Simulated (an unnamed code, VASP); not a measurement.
## Two plane-wave programs on BiTe5

```
Bi Te
1.0
     3.71014    0.00000    0.00000
     0.00000    3.71014    0.00000
     0.00000    0.00000   15.71604
Bi Te
1 5
Direct
  0.50000 0.50000 0.00000
  0.50000 0.50000 0.33448
  0.50000 0.50000 0.66552
  0.00000 0.00000 0.17599
  0.00000 0.00000 0.82401
  0.00000 0.00000 0.50000
```

Change from the starting cell: species swapped into the Hf5Pb type (P4/mmm, No. 123).

Alike in both runs: task relaxation of cell and atoms; functional PBE; k mesh 6 × 6 × 1; occupations gaussian, width 0.1 eV; no spin polarisation.

|  | VASP | unnamed code |
| --- | --- | --- |
| version | VASP 6.6.1 | unnamed code |
| potentials or method | VASP PAW PBE potentials, release 64 (Bi_d, Te), cutoff 600 eV | scalar-relativistic, plane waves, PAW |
| valence electrons in the cell | 45 | 95 |

```tsv
	VASP	unnamed code	unnamed code less VASP
gap on the k mesh at the Fermi level, each at its own relaxed structure (eV)	none	none	-
relaxed volume (Å³/atom)	29.41	29.62	+0.206
relaxed length of the cell vector where the two differ most in proportion (Å)	3.807	3.826	+0.0193
```

A gap of «none» marks a metal or a gap that the smearing closes. VASP's potentials hold 45 valence electrons a cell and the unnamed code's 95, so a difference there can come from the potentials and not from the codes.

The k mesh is coarse, so the values compare programs but aren't converged. Spin-orbit coupling is off throughout. Noted on VASP's run: the volume moved by over 15 %.

How long it took:

|  | VASP | unnamed code |
| --- | --- | --- |
| wall time | not given | 77 s |
| run on | 1 core | 1 thread |
| processor | Intel Xeon 8259CL | Arm Neoverse V1 |
| launch command | `mpirun -np 1 vasp_std > vasp.out` | `dft run input.yaml --threads 1 --pin off --max-ram 2560MiB --backend cpu --events-out ev --progress --plain --runs-dir out` |

Each time is that of a single run on a shared host, so it is rough. The unnamed code's time covers its whole relaxation, of 10 steps. The unnamed code was a development build. These times show the scale of the cost.
